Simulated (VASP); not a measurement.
# GaN in VASP: single point with HSE06

Aim: the single point of GaN with HSE06.

Everything below comes from runs of VASP 6.6.1. Logs are shortened: lines on timing, memory, paths and dates and some standing lists are left out, and cuts for length are marked.

## 1. The cell of the first run

The cell holds a slab with vacuum, 2 atoms: a = 3.238 Å, b = 3.238 Å, c = 21.560 Å, α = 90.00°, β = 90.00°, γ = 120.00°.

## 2. Single point, HSE06

File POSCAR:

```
GaN
1.0
    3.2384901251      0.0000000000      0.0000000000
   -1.6192450626      2.8046147182      0.0000000000
    0.0000000000      0.0000000000     21.5600000000
Ga N
1 1
Direct
    0.3333333333      0.6666666667      0.6542400083
    0.0000000000      0.0000000000      0.6546255192
```

File INCAR.step1:

```
SYSTEM = GaN
  PREC = Accurate
  ENCUT = 520
  EDIFF = 1E-5
  ISMEAR = 0
  SIGMA = 0.04
  LREAL = .False.
  LASPH = .True.
  NELM = 120
  ALGO = Normal
  ISIF = 2
  LWAVE = .True.
  LCHARG = .False.
  LDIPOL = .True.
  IDIPOL = 3
  DIPOL = 0.5 0.5 0.654
  NBANDS = 16
  GGA = PE
  GGA_COMPAT = .False.
  NELMDL = -8
```

File INCAR.step2:

```
SYSTEM = GaN
  PREC = Accurate
  ENCUT = 520
  EDIFF = 1E-6
  ISMEAR = 0
  SIGMA = 0.04
  LREAL = .False.
  LASPH = .True.
  NELM = 120
  ALGO = Normal
  ISIF = 2
  LWAVE = .False.
  LCHARG = .False.
  LDIPOL = .True.
  IDIPOL = 3
  DIPOL = 0.5 0.5 0.654
  GGA = PE
  LHFCALC = .True.
  HFSCREEN = 0.2079
  PRECFOCK = Normal
  NBANDS = 16
  ISTART = 1
  GGA_COMPAT = .False.
```

File KPOINTS:

```
Automatic mesh
0
Gamma
  6 6 1
  0 0 0
```

Potentials or basis: VASP PAW PBE potentials, release 64 (Ga_d, N).

Started as:

```console
$ cat potpaw_PBE.64/Ga_d/POTCAR potpaw_PBE.64/N/POTCAR > POTCAR
$ cp INCAR.step1 INCAR
$ mpirun -np 1 vasp_std > vasp.out
$ cp INCAR.step2 INCAR
$ mpirun -np 1 vasp_std > vasp.out
```

OUTCAR:

```text
SYSTEM = GaN
   PREC = Accurate
   ENCUT = 520
   EDIFF = 1E-6
   ISMEAR = 0
   LREAL = .False.
   LASPH = .True.
   NELM = 120
   ISIF = 2
   GGA = PE
   LHFCALC = .True.
   HFSCREEN = 0.2079
   PRECFOCK = Normal
   ISTART = 1

 ion  position               nearest neighbor table
   1  0.333  0.667  0.654-   2 1.87   2 1.87   2 1.87
   2  0.000  0.000  0.655-   1 1.87   1 1.87   1 1.87

  LATTYP: Found a hexagonal cell.
 ALAT       =     3.2384901251
 C/A-ratio  =     6.6574234187

  Lattice vectors:

 A1 = (   3.2384901251,   0.0000000000,   0.0000000000)
 A2 = (  -1.6192450626,   2.8046147182,   0.0000000000)
 A3 = (   0.0000000000,   0.0000000000,  21.5600000000)

Analysis of symmetry for initial positions (statically):
=====================================================================
 Subroutine PRICEL returns:
 Original cell was already a primitive cell.

 Routine SETGRP: Setting up the symmetry group for a
 hexagonal supercell.

 Subroutine GETGRP returns: Found  6 space group operations
 (whereof  6 operations were pure point group operations)
 out of a pool of 24 trial point group operations.

The static configuration has the point symmetry C_3v.

Analysis of symmetry for dynamics (positions and initial velocities):
=====================================================================
 Subroutine PRICEL returns:
 Original cell was already a primitive cell.

 Routine SETGRP: Setting up the symmetry group for a
 hexagonal supercell.

 Subroutine GETGRP returns: Found  6 space group operations
 (whereof  6 operations were pure point group operations)
 out of a pool of 24 trial point group operations.

The dynamic configuration has the point symmetry C_3v.

 Subroutine INISYM returns: Found  6 space group operations
 (whereof  6 operations are pure point group operations),
 and found     1 'primitive' translations

----------------------------------------------------------------------------------------

                                     Primitive cell

  volume of cell :     195.8234

[... 76 lines left out ...]
   ISIF   =      2    stress and relaxation
   ISYM   =      3    0-nonsym 1-usesym 2-fastsym
   POTIM  = 0.5000    time-step for ionic-motion
   TEBEG  =    0.0;   TEEND  =   0.0 temperature during run
   PSTRESS=    0.0 pullay stress
   NELECT =      18.0000    total number of electrons
   NUPDOWN=      -1.0000    fix difference up-down
   EMIN   =  10.00;   EMAX   =-10.00  energy-range for DOS
   EFERMI =   0.00;   METHOD = LEGACY
   ISMEAR =     0;   SIGMA  =   0.04  broadening in eV -4-tet -1-fermi 0-gaus
   EFERMI_NEDOS =   21; number of points for ismear=-14 and -15
   IALGO  =     38    algorithm
   IMIX   =      1    mixing-type and parameters
     AMIX     =   0.40;   BMIX     =  1.00
     AMIX_MAG =   1.60;   BMIX_MAG =  1.00
  volume/ion in A,a.u.               =      97.91       660.74
  Fermi-wavevector in a.u.,A,eV,Ry     =   0.738829  1.396185  7.426996  0.545869
  Thomas-Fermi vector in A             =   1.832846
   LORBIT       =      0    0 simple, 1 ext, 2 COOP (PROOUT), +10 PAW based schemes
   GGA     = PE    functional components
   LHFCALC =     T    Hartree Fock is set to
   PRECFOCK=normal    Normal, Fast or Accurate (Low or Medium for compatibility)
   ENCUT4O =  -1.0   cutoff for four orbital integrals eV
   NKREDX  =     1    reduce k-point grid by
   NKREDY  =     1    reduce k-point grid by
   NKREDZ  =     1    reduce k-point grid by
   AEXX    =    0.2500 exact exchange contribution
   HFSCREEN=    0.2079 screening length (either q_TF or 0.3 A-1)
   HFSCREENC=   0.2079 screening length for correlation (either q_TF or 0.3 A-1)
   ENCUTFOCK=  -1.0 apply spherical cutoff to Coloumb kernel
   IVDW    =     0    specifies the selected vdW correction
   LEPSILON=     F    determine dielectric tensor
   LRPA    =     F    only Hartree local field effects (RPA)
 non-spin polarized calculation
 Gauss-broadening in eV      SIGMA  =   0.04
  energy-cutoff  :      520.00
  volume of cell :      195.82
 maximum number of plane-waves:      5352
  NGX = 20; NGY = 20; NGZ =126

 number of electron      17.9999984 magnetization

 dipolmoment           0.000000      0.000000      0.002762 electrons x Angstroem

 Free energy of the ion-electron system (eV)
  ---------------------------------------------------
  ext. energy  EPLUGINS =         0.00000000
  ---------------------------------------------------
  free energy    TOTEN  =       -13.92278313 eV

  energy without entropy =      -13.92278313  energy(sigma->0) =      -13.92278313

 E-fermi :  -4.6555     XC(G=0):  -1.8454

 val. band max:       -4.8381932257   @ k =   0.3333   0.3333   0.0000
 cond. band min:      -1.5681153359   @ k =   0.0000   0.0000   0.0000
 fundamental gap:      3.2700778897
 Fermi energy:        -4.6555177767

 k-point     1 :       0.0000    0.0000    0.0000
  band No.  band energies     occupation
      1     -21.6820      2.00000
      2     -20.2914      2.00000
      3     -20.2914      2.00000
      4     -20.1339      2.00000
      5     -20.1339      2.00000
      6     -19.0753      2.00000
[... 110 lines left out ...]
      3     -20.2212      2.00000
      4     -20.1779      2.00000
      5     -20.0370      2.00000
      6     -17.3280      2.00000
[... 8 lines left out ...]
     15       7.0911      0.00000
     16       7.2520      0.00000

------------------------ aborting loop because EDIFF is reached ----------------------------------------

 vacuum level on the upper side and lower side of the slab       (xc-potential included)        -0.358        -0.415

  FORCE on cell =-STRESS in cart. coord.  units (eV):
  Direction    XX          YY          ZZ          XY          YZ          ZX
  --------------------------------------------------------------------------------------
  -------------------------------------------------------------------------------------
  Total       -2.0693784     -2.0693784     -0.0116987      0.0000000      0.0000000      0.0000000
  in kB      -16.9311301    -16.9311301     -0.0957156      0.0000000      0.0000000      0.0000000
  external PRESSURE =     -11.3193253 kB  Pullay stress =       0.0000000 kB

 VOLUME and BASIS-vectors are now :
 -----------------------------------------------------------------------------
  energy-cutoff  :      520.00
  volume of cell :      195.82
      direct lattice vectors                 reciprocal lattice vectors
     3.238490125  0.000000000  0.000000000     0.308785873  0.178277607  0.000000000
    -1.619245063  2.804614718  0.000000000     0.000000000  0.356555214  0.000000000
     0.000000000  0.000000000 21.560000000     0.000000000  0.000000000  0.046382189

 POSITION                                       TOTAL-FORCE (eV/Angst)
 -----------------------------------------------------------------------------------
     -0.00000      1.86974     14.10541         0.000000      0.000000      0.041742
      0.00000      0.00000     14.11373        -0.000000     -0.000000     -0.041742
 -----------------------------------------------------------------------------------
    total drift:                               -0.000005      0.000004     -0.001649

  FREE ENERGIE OF THE ION-ELECTRON SYSTEM (eV)
  ---------------------------------------------------
  free  energy   TOTEN  =       -13.9227831300 eV

  energy  without entropy=      -13.9227831300  energy(sigma->0) =      -13.92278313

 vacuum level on the upper side and lower side of the slab         0.835         0.777
```

OUTCAR.step1:

```text
SYSTEM = GaN
   PREC = Accurate
   ENCUT = 520
   EDIFF = 1E-5
   ISMEAR = 0
   LREAL = .False.
   LASPH = .True.
[... 342 lines left out ...]
     -0.00000      1.86974     14.10541         0.000000      0.000000      0.029239
      0.00000      0.00000     14.11373        -0.000000     -0.000000     -0.029239
 -----------------------------------------------------------------------------------
    total drift:                               -0.000005      0.000004     -0.001636

  FREE ENERGIE OF THE ION-ELECTRON SYSTEM (eV)
  ---------------------------------------------------
  free  energy   TOTEN  =       -11.4425533967 eV

  energy  without entropy=      -11.4425533967  energy(sigma->0) =      -11.44255340

 vacuum level on the upper side and lower side of the slab         1.212         1.165
```

It took 79 min on 1 thread of AMD EPYC 9755, shared host; peak memory 0.4 GiB.

Results:

| Property | Result |
| --- | --- |
| Free energy | -13.9228 eV |
| Largest force | 0.042 eV/Å |
| Band gap on the k mesh | 3.27 eV (least direct gap 3.58 eV) |

Forces in eV/Å, atoms in the order of the input:
```
Ga   0.000  0.000  0.042
N    0.000  0.000 -0.042
```

Caveat: the PAW data sets were made with another functional, which shifts forces and pressure a little.
